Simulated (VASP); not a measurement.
Crystal: GaN.

```
Ga N
1.0
     3.21154    0.00000    0.00000
    -1.60577    2.78127    0.00000
     0.00000    0.00000   10.35684
Ga N
4 4
Cartesian
  0.0000 0.0000 8.1391
  1.6058 0.9271 0.3868
  0.0000 1.8542 5.5652
  0.0000 0.0000 2.9607
  0.0000 0.0000 0.9636
  1.6058 0.9271 3.5601
  0.0000 0.0000 6.1420
  0.0000 1.8542 8.7385
```

Base run:

| Item | Value |
| --- | --- |
| Program | VASP 6.6.1 |
| Functional | r2SCAN |
| Potentials or basis | VASP PAW PBE potentials, release 64 (Ga_d, N) |
| Cutoff | 520 eV |
| k mesh | 10 × 10 × 3 |
| Occupations | fermi-dirac, width 0.05 eV |
| Spin | no spin polarisation |

Its results: band gap on the k mesh 1.21 eV; pressure -5.4 GPa; largest force 0.265 eV/Å.

Question: The run is repeated on the same cell with these changes: functional from r2SCAN to HSE06; k mesh from 10 × 10 × 3 to 6 × 6 × 2. What comes out?

Answer: Band gap on the k mesh 1.95 eV; pressure -6.8 GPa; largest force 0.311 eV/Å.

Several settings changed at once.

Caveats: the PAW data sets were made with another functional, which shifts forces and pressure a little; the stress differs along the axes, from -8 to 1 GPa (at least some runs); the stress differs along the axes, from -10 to -0 GPa (at least some runs).

Wall time of the runs with 8 atoms in the input: r2SCAN single point, 5 min on one MPI rank of AMD EPYC 9R45 (Zen 5); HSE06 single point, 53 min on 4 MPI ranks of Intel Xeon Platinum 8488C (Sapphire Rapids). Launch command of the longer: `mpirun -np 4 vasp_std > vasp.out`. This isn't a like-for-like benchmark. The hosts were shared with other jobs, which can slow a run.
